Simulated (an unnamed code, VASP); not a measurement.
# InH2 in VASP and in the unnamed code

```
In H
1.0
     3.46952    0.00000    0.00000
    -1.73476    3.00469    0.00000
     0.00000    0.00000    4.14386
In H
1 2
Cartesian
  0.0000 0.0000 0.0000
  0.0000 2.0031 0.8703
  1.7348 1.0016 3.2736
```

Change from the starting cell: species swapped into the SnSe2 type (P-3m1, No. 164).

Alike in both runs: functional PBE; k mesh 6 × 6 × 4; occupations gaussian, width 0.1 eV; no spin polarisation.

The unnamed code relaxed the structure, and its values are those at the end. VASP's run is a single point on that final structure, the one shown.

|  | VASP | unnamed code |
| --- | --- | --- |
| version | VASP 6.6.1 | unnamed code |
| potentials or method | VASP PAW PBE potentials, release 64 (In_d, H) | scalar-relativistic, plane waves, PAW |
| plane-wave cutoff (eV) | 520 | 420 |
| valence electrons in the cell | 15 | 15 |

The unnamed code gave:

```
gap on the k mesh at the Fermi level (eV) : none
pressure (GPa)                            : -0.1
rms of the force components (eV/Å)        : 0.004
```

Problem. What did VASP give for the same quantities?

Solution. gap on the k mesh at the Fermi level (eV): none; pressure (GPa): -0.2; rms of the force components (eV/Å): 0.004.

A gap of «none» marks a metal or a gap that the smearing closes. With one functional, cell and mesh, what is left measures potentials, basis and numerics.

The k mesh is coarse, so the values compare programs but aren't converged.

Time and hardware:

- unnamed code: 19 s of wall time on 1 thread of an Arm Neoverse N1, started by `dft run input.yaml --threads 1 --pin off --max-ram 2560MiB --backend cpu --events-out ev --progress --plain --runs-dir out`.

Each run was timed once on a host shared with other jobs, which can slow it. The unnamed code's time covers its whole relaxation, of 11 steps. The unnamed code was a development build. These times show the scale of the cost.
